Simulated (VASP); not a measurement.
# Hf2ZrS6: single point with r2SCAN

The system is Hf2ZrS6.

```
Zr Hf S
1.0
     6.34426    0.00000    0.00000
    -3.17213    5.49429    0.00000
     0.00000    0.00000    6.80549
Zr Hf S
1 2 6
Direct
  0.00000 0.00000 0.00000
  0.33333 0.66667 0.00000
  0.66667 0.33333 0.00000
  0.66430 0.00000 0.78736
  0.33570 0.33570 0.78736
  0.00000 0.66430 0.78736
  0.33570 0.00000 0.21264
  0.00000 0.33570 0.21264
  0.66430 0.66430 0.21264
```

```
Program             : VASP 6.6.1
Task                : single point
Functional          : r2SCAN
Potentials or basis : VASP PAW PBE potentials, release 64 (Zr_sv, Hf_pv, S)
Cutoff              : 520 eV
k mesh              : 6 × 6 × 4
Occupations         : gaussian, width 0.02 eV
Spin                : no spin polarisation
```

The pressure is -1.3 GPa, the largest force is 0.213 eV/Å and the band gap on the k mesh is 1.55 eV (least direct gap 2.07 eV).

Forces in eV/Å, atoms in the order of the input:
```
Zr   0.000  0.000  0.000
Hf   0.000  0.000  0.000
Hf   0.000  0.000  0.000
S   -0.082  0.000  0.196
S    0.041  0.071  0.196
S    0.041 -0.071  0.196
S    0.082  0.000 -0.196
S   -0.041  0.071 -0.196
S   -0.041 -0.071 -0.196
```

Stress tensor (GPa, compression positive):
```
-1.04  0.00  0.00
 0.00 -1.04  0.00
 0.00  0.00 -1.69
```

Levels at points of the mesh, in eV from the valence-band top:
```tsv
k point	band 30	band 31	band 32	band 33	band 34	band 35	band 36	band 37	band 38	band 39
(0.00, 0.00, 0.00)	-1.74	-1.56	-0.44	0.00	0.00	2.26	2.26	2.68	3.16	3.25
(0.50, 0.00, 0.00)	-1.51	-1.40	-1.08	-0.46	-0.42	1.65	2.49	2.78	2.83	3.19
(0.00, 0.00, 0.50)	-1.77	-1.68	-1.18	-0.02	-0.02	2.25	2.25	2.77	3.22	3.47
(0.50, 0.00, 0.50)	-1.52	-1.08	-1.03	-0.61	-0.56	1.55	2.57	2.66	2.88	3.00
```

Run time: 19 min on 1 thread of Intel Xeon 8481C (shared host), peak memory 0.51 GiB.

Caveat: the PAW data sets were made with another functional, which shifts forces and pressure a little; spin-orbit coupling is left out, which moves the levels of the heavy elements. A k mesh can miss the band edges.
